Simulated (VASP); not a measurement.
# AcAs (F-43m) in VASP: notebook

Runs on AcAs. Level: PBE. Tasks: single point.

Program: VASP 6.6.1. These are calculated values, not measurements. Logs are shortened: lines on timing, memory, paths and dates and some standing lists are left out, and cuts for length are marked.

## 1. The cell of the first run

The structure is cubic, space group F-43m (No. 216). The conventional cell has a = 7.425 Å, b = 7.425 Å, c = 7.425 Å, α = 90.00°, β = 90.00°, γ = 90.00°. Within 4.2 Å of Ac (site symmetry -43m) lie 4 As at 3.21 Å. As (site symmetry -43m) has 4 Ac at 3.21 Å within 4.2 Å.

## 2. Single point, PBE

Contents of INCAR:

```
SYSTEM = AcAs
ALGO = Fast
EDIFF = 1E-6
ENCUT = 520
GGA = PE
ISIF = 2
ISMEAR = 0
LASPH = .True.
LCHARG = .False.
LREAL = .False.
LWAVE = .False.
NBANDS = 15
NELM = 80
PREC = Accurate
SIGMA = 0.05
```

Contents of KPOINTS:

```
k-points
0
Gamma
  4 4 4
  0 0 0
```

Contents of POSCAR:

```
AcAs
1.0
    0.0000000000      3.7123115573      3.7123115573
    3.7123115573      0.0000000000      3.7123115573
    3.7123115573      3.7123115573      0.0000000000
Ac As
1 1
Direct
    0.0000000000      0.0000000000      0.0000000000
    0.2500000000      0.2500000000      0.2500000000
```

Potentials or basis: VASP PAW PBE potentials, release 64 (Ac, As).

Run with:

```console
cat potpaw_PBE.64/Ac/POTCAR potpaw_PBE.64/As/POTCAR > POTCAR
mpirun -np 1 vasp_std > vasp.out
```

OUTCAR:

```text
SYSTEM = AcAs
   EDIFF = 1E-6
   ENCUT = 520
   GGA = PE
   ISIF = 2
   ISMEAR = 0
   LASPH = .True.
   LREAL = .False.
   NELM = 80
   PREC = Accurate

 ion  position               nearest neighbor table
   1  0.000  0.000  0.000-   2 3.21   2 3.21   2 3.21   2 3.21
   2  0.250  0.250  0.250-   1 3.21   1 3.21   1 3.21   1 3.21

  LATTYP: Found a face centered cubic cell.
 ALAT       =     7.4246231146

  Lattice vectors:

 A1 = (   0.0000000000,   3.7123115573,   3.7123115573)
 A2 = (   3.7123115573,   0.0000000000,   3.7123115573)
 A3 = (   3.7123115573,   3.7123115573,   0.0000000000)

Analysis of symmetry for initial positions (statically):
=====================================================================
 Subroutine PRICEL returns:
 Original cell was already a primitive cell.

 Routine SETGRP: Setting up the symmetry group for a
 face centered cubic supercell.

 Subroutine GETGRP returns: Found 24 space group operations
 (whereof 24 operations were pure point group operations)
 out of a pool of 48 trial point group operations.

The static configuration has the point symmetry T_d .

Analysis of symmetry for dynamics (positions and initial velocities):
=====================================================================
 Subroutine PRICEL returns:
 Original cell was already a primitive cell.

 Routine SETGRP: Setting up the symmetry group for a
 face centered cubic supercell.

 Subroutine GETGRP returns: Found 24 space group operations
 (whereof 24 operations were pure point group operations)
 out of a pool of 48 trial point group operations.

The dynamic configuration has the point symmetry T_d .

 Subroutine INISYM returns: Found 24 space group operations
 (whereof 24 operations are pure point group operations),
 and found     1 'primitive' translations

----------------------------------------------------------------------------------------

                                     Primitive cell

  volume of cell :     102.3206

  direct lattice vectors                    reciprocal lattice vectors
     0.000000000  3.712311557  3.712311557    -0.134686971  0.134686971  0.134686971
     3.712311557  0.000000000  3.712311557     0.134686971 -0.134686971  0.134686971
     3.712311557  3.712311557  0.000000000     0.134686971  0.134686971 -0.134686971

  length of vectors
     5.250001352  5.250001352  5.250001352     0.233284677  0.233284677  0.233284677

  position of ions in fractional coordinates (direct lattice)
     0.000000000  0.000000000  0.000000000
     0.250000000  0.250000000  0.250000000

  ion indices of the primitive-cell ions
   primitive index   ion index
                 1           1
                 2           2

----------------------------------------------------------------------------------------

 KPOINTS: k-points

Automatic generation of k-mesh.
 Grid dimensions read from file:
 generate k-points for:    4    4    4

 Generating k-lattice:

  Cartesian coordinates                     Fractional coordinates (reciprocal lattice)
    -0.033671743  0.033671743  0.033671743     0.250000000  0.000000000  0.000000000
     0.033671743 -0.033671743  0.033671743     0.000000000  0.250000000  0.000000000
     0.033671743  0.033671743 -0.033671743     0.000000000  0.000000000  0.250000000

  Length of vectors
     0.058321169  0.058321169  0.058321169

  Shift w.r.t. Gamma in fractional coordinates (k-lattice)
     0.000000000  0.000000000  0.000000000

 Subroutine IBZKPT returns following result:
 ===========================================

 Found      8 irreducible k-points:

 Following reciprocal coordinates:
            Coordinates               Weight
  0.000000  0.000000  0.000000      1.000000
  0.250000  0.000000  0.000000      8.000000
  0.500000  0.000000  0.000000      4.000000
  0.250000  0.250000  0.000000      6.000000
  0.500000  0.250000  0.000000     24.000000
 -0.250000  0.250000  0.000000     12.000000
  0.500000  0.500000  0.000000      3.000000
 -0.250000  0.500000  0.250000      6.000000
   k-points           NKPTS =      8   k-points in BZ     NKDIM =      8   number of bands    NBANDS=     15
   number of dos      NEDOS =    301   number of ions     NIONS =      2
   total plane-waves  NPLWV =  64000
   dimension x,y,z NGX =    40 NGY =   40 NGZ =   40
   dimension x,y,z NGXF=    80 NGYF=   80 NGZF=   80
   ions per type =               1   1
   NGX,Y,Z   is equivalent  to a cutoff of  12.67, 12.67, 12.67 a.u.
   NGXF,Y,Z  is equivalent  to a cutoff of  25.33, 25.33, 25.33 a.u.
 SYSTEM =  AcAs
   PREC   = accura    normal or accurate (medium, high low for compatibility)
   ISTART =      0    job   : 0-new  1-cont  2-samecut
   ICHARG =      2    charge: 1-file 2-atom 10-const
   ISPIN  =      1    spin polarized calculation?
   LNONCOLLINEAR =      F non collinear calculations
   LSORBIT =      F    spin-orbit coupling
   LASPH  =      T    aspherical Exc in radial PAW
   ENCUT  =  520.0 eV  38.22 Ry    6.18 a.u.   9.76  9.76  9.76*2*pi/ulx,y,z
   NELM   =     80;   NELMIN=  2; NELMDL= -5     # of ELM steps
   EDIFF  = 0.1E-05   stopping-criterion for ELM
   LREAL  =      F    real-space projection
   EDIFFG = 0.1E-04   stopping-criterion for IOM
   NSW    =      0    number of steps for IOM
   IBRION =     -1    ionic relax: 0-MD 1-quasi-New 2-CG
   NFREE  =      0    steps in history (QN), initial steepest desc. (CG)
   ISIF   =      2    stress and relaxation
   ISYM   =      2    0-nonsym 1-usesym 2-fastsym
   POTIM  = 0.5000    time-step for ionic-motion
   TEBEG  =    0.0;   TEEND  =   0.0 temperature during run
   PSTRESS=    0.0 pullay stress
   NELECT =      16.0000    total number of electrons
   NUPDOWN=      -1.0000    fix difference up-down
   EMIN   =  10.00;   EMAX   =-10.00  energy-range for DOS
   EFERMI =   0.00;   METHOD = LEGACY
   ISMEAR =     0;   SIGMA  =   0.05  broadening in eV -4-tet -1-fermi 0-gaus
   EFERMI_NEDOS =   21; number of points for ismear=-14 and -15
   IALGO  =     68    algorithm
   IMIX   =      4    mixing-type and parameters
     AMIX     =   0.40;   BMIX     =  1.00
     AMIX_MAG =   1.60;   BMIX_MAG =  1.00
  volume/ion in A,a.u.               =      51.16       345.25
  Fermi-wavevector in a.u.,A,eV,Ry     =   0.881983  1.666707 10.583900  0.777895
  Thomas-Fermi vector in A             =   2.002553
   LORBIT       =      0    0 simple, 1 ext, 2 COOP (PROOUT), +10 PAW based schemes
   GGA     = PE    functional components
   LHFCALC =     F    Hartree Fock is set to
   AEXX    =    0.0000 exact exchange contribution
   IVDW    =     0    specifies the selected vdW correction
   LEPSILON=     F    determine dielectric tensor
   LRPA    =     F    only Hartree local field effects (RPA)
 non-spin polarized calculation
 RMM-DIIS sequential band-by-band and
 Gauss-broadening in eV      SIGMA  =   0.05
  energy-cutoff  :      520.00
  volume of cell :      102.32
 maximum number of plane-waves:      2786
   NGX = 19   NGY = 19   NGZ = 19

 number of electron      16.0000000 magnetization

 Free energy of the ion-electron system (eV)
  ---------------------------------------------------
  ext. energy  EPLUGINS =         0.00000000
  ---------------------------------------------------
  free energy    TOTEN  =       -10.57374554 eV

  energy without entropy =      -10.57374554  energy(sigma->0) =      -10.57374554

 E-fermi :   1.9236     XC(G=0):  -7.4443

 val. band max:        1.6887852489   @ k =  -0.2500   0.5000   0.2500
 cond. band min:       2.6577927951   @ k =   0.0000   0.0000   0.0000
 fundamental gap:      0.9690075462
 Fermi energy:         1.9235874797

 k-point     1 :       0.0000    0.0000    0.0000
  band No.  band energies     occupation
      1     -33.4812      2.00000
      2     -13.0981      2.00000
      3     -13.0981      2.00000
      4     -13.0981      2.00000
      5      -7.0675      2.00000
      6       0.8512      2.00000
      7       0.8512      2.00000
      8       0.8512      2.00000
      9       2.6578      0.00000
     10       4.6902      0.00000
     11       4.6902      0.00000
     12       6.1565      0.00000
     13       6.1565      0.00000
     14       6.1565      0.00000
     15       7.3489      0.00000

 k-point     2 :       0.2500    0.0000    0.0000
  band No.  band energies     occupation
      1     -33.4801      2.00000
      2     -13.1775      2.00000
      3     -13.1072      2.00000
      4     -13.1072      2.00000
      5      -6.8819      2.00000
      6       0.4637      2.00000
      7       1.0082      2.00000
      8       1.0082      2.00000
      9       3.9637      0.00000
     10       4.4986      0.00000
     11       4.4986      0.00000
     12       5.9564      0.00000
     13       6.5224      0.00000
     14       6.6665      0.00000
     15       6.6889      0.00000

 k-point     3 :       0.5000    0.0000    0.0000
  band No.  band energies     occupation
      1     -33.4791      2.00000
      2     -13.2531      2.00000
      3     -13.1162      2.00000
      4     -13.1162      2.00000
      5      -6.7067      2.00000
      6       0.5149      2.00000
      7       1.1406      2.00000
      8       1.1406      2.00000
      9       4.4543      0.00000
     10       4.8330      0.00000
     11       4.9536      0.00000
     12       4.9536      0.00000
     13       5.7596      0.00000
     14       5.7596      0.00000
     15       7.1730      0.00000
[... 55 lines left out ...]
 k-point     7 :       0.5000    0.5000    0.0000
  band No.  band energies     occupation
      1     -33.4784      2.00000
      2     -13.2633      2.00000
      3     -13.1421      2.00000
      4     -13.1421      2.00000
      5      -6.5817      2.00000
      6       0.0493      2.00000
      7       1.6725      2.00000
      8       1.6725      2.00000
      9       3.2760      0.00000
     10       4.4224      0.00000
     11       5.6336      0.00000
     12       5.6336      0.00000
     13       5.6700      0.00000
     14       6.5780      0.00000
     15       6.8011      0.00000

 k-point     8 :      -0.2500    0.5000    0.2500
  band No.  band energies     occupation
      1     -33.4784      2.00000
      2     -13.2422      2.00000
      3     -13.1641      2.00000
      4     -13.1426      2.00000
      5      -6.5794      2.00000
      6       0.5850      2.00000
      7       0.8889      2.00000
      8       1.6888      2.00000
      9       3.2363      0.00000
     10       4.4195      0.00000
     11       5.3155      0.00000
     12       5.6584      0.00000
     13       6.7814      0.00000
     14       6.9291      0.00000
     15       6.9479      0.00000

------------------------ aborting loop because EDIFF is reached ----------------------------------------

  FORCE on cell =-STRESS in cart. coord.  units (eV):
  Direction    XX          YY          ZZ          XY          YZ          ZX
  --------------------------------------------------------------------------------------
  -------------------------------------------------------------------------------------
  Total       -2.7713933     -2.7713933     -2.7713933      0.0000000     -0.0000000      0.0000000
  in kB      -43.3955794    -43.3955794    -43.3955794      0.0000000     -0.0000000      0.0000000
  external PRESSURE =     -43.3955794 kB  Pullay stress =       0.0000000 kB

 VOLUME and BASIS-vectors are now :
 -----------------------------------------------------------------------------
  energy-cutoff  :      520.00
  volume of cell :      102.32
      direct lattice vectors                 reciprocal lattice vectors
     0.000000000  3.712311557  3.712311557    -0.134686971  0.134686971  0.134686971
     3.712311557  0.000000000  3.712311557     0.134686971 -0.134686971  0.134686971
     3.712311557  3.712311557  0.000000000     0.134686971  0.134686971 -0.134686971

 POSITION                                       TOTAL-FORCE (eV/Angst)
 -----------------------------------------------------------------------------------
      0.00000      0.00000      0.00000         0.000000      0.000000      0.000000
      1.85616      1.85616      1.85616        -0.000000     -0.000000     -0.000000
 -----------------------------------------------------------------------------------
    total drift:                                0.000000      0.000000      0.000000

  FREE ENERGIE OF THE ION-ELECTRON SYSTEM (eV)
  ---------------------------------------------------
  free  energy   TOTEN  =       -10.5737455352 eV

  energy  without entropy=      -10.5737455352  energy(sigma->0) =      -10.57374554
```

Wall time 47 s (1 thread of Intel Xeon Platinum 8259CL at 2.50GHz (Skylake/Cascade Lake), shared host); peak memory 0.24 GiB.

Results:

```
Free energy            : -10.5737 eV
Pressure               : -4.3 GPa
Band gap on the k mesh : 0.97 eV (least direct gap 1.55 eV)
```

Levels at points of the mesh, in eV from the valence-band top:
```csv
k point,band 5,band 6,band 7,band 8,band 9,band 10,band 11,band 12
"(0.00, 0.00, 0.00)",-8.76,-0.84,-0.84,-0.84,0.97,3.00,3.00,4.47
"(0.50, 0.00, 0.00)",-8.40,-1.17,-0.55,-0.55,2.77,3.14,3.26,3.26
"(0.50, 0.50, 0.00)",-8.27,-1.64,-0.02,-0.02,1.59,2.73,3.94,3.94
```

Caveat: the cell stands under tension; spin-orbit coupling is left out, which moves the levels of the heavy elements. A k mesh can miss the band edges.

## 3. Single point, PBE

This run uses another cell than the first one, of 43.81 Å³/atom.

Contents of INCAR:

```
PREC = Accurate
ENCUT = 520
EDIFF = 1E-6
ISMEAR = 0
SIGMA = 0.05
LREAL = False
LASPH = True
NELM = 100
ALGO = Fast
ISIF = 2
LWAVE = False
LCHARG = False
GGA = PE
NBANDS = 15
```

Contents of KPOINTS:

```
Automatic mesh
0
Gamma
  6 6 6
```

Contents of POSCAR:

```
AcAs
1.0
    0.0000000000      3.5251517455      3.5251517455
    3.5251517455      0.0000000000      3.5251517455
    3.5251517455      3.5251517455      0.0000000000
Ac As
1 1
Direct
    0.0000000000      0.0000000000      0.0000000000
    0.2500000000      0.2500000000      0.2500000000
```

Potentials or basis: VASP PAW PBE potentials, release 64 (Ac, As).

Run with:

```console
cat potpaw_PBE.64/Ac/POTCAR potpaw_PBE.64/As/POTCAR > POTCAR
mpirun -np 1 vasp_std > vasp.out
```

It took 54 s on 1 thread of Intel Xeon Platinum 8259CL at 2.50GHz (Skylake/Cascade Lake), shared host; peak memory 0.25 GiB.

It converged, with:

| Item | Value |
| --- | --- |
| Free energy | -10.7987 eV |
| Pressure | 0.0 GPa |
| Band gap on the k mesh | 1.10 eV (least direct gap 1.49 eV) |

Levels at points of the mesh, in eV from the valence-band top:
```csv
k point,band 4,band 5,band 6,band 7,band 8,band 9,band 10,band 11,band 12,band 13
"(0.00, 0.00, 0.00)",-14.39,-9.10,-1.14,-1.14,-1.14,1.10,3.19,3.19,4.69,4.69
"(0.50, 0.00, 0.00)",-14.43,-8.52,-1.29,-0.77,-0.77,2.91,3.32,3.50,3.50,4.38
"(0.50, 0.50, 0.00)",-14.48,-8.31,-2.01,-0.01,-0.01,1.54,2.97,4.29,4.29,4.46
```

Caveat: spin-orbit coupling is left out, which moves the levels of the heavy elements. A k mesh can miss the band edges.
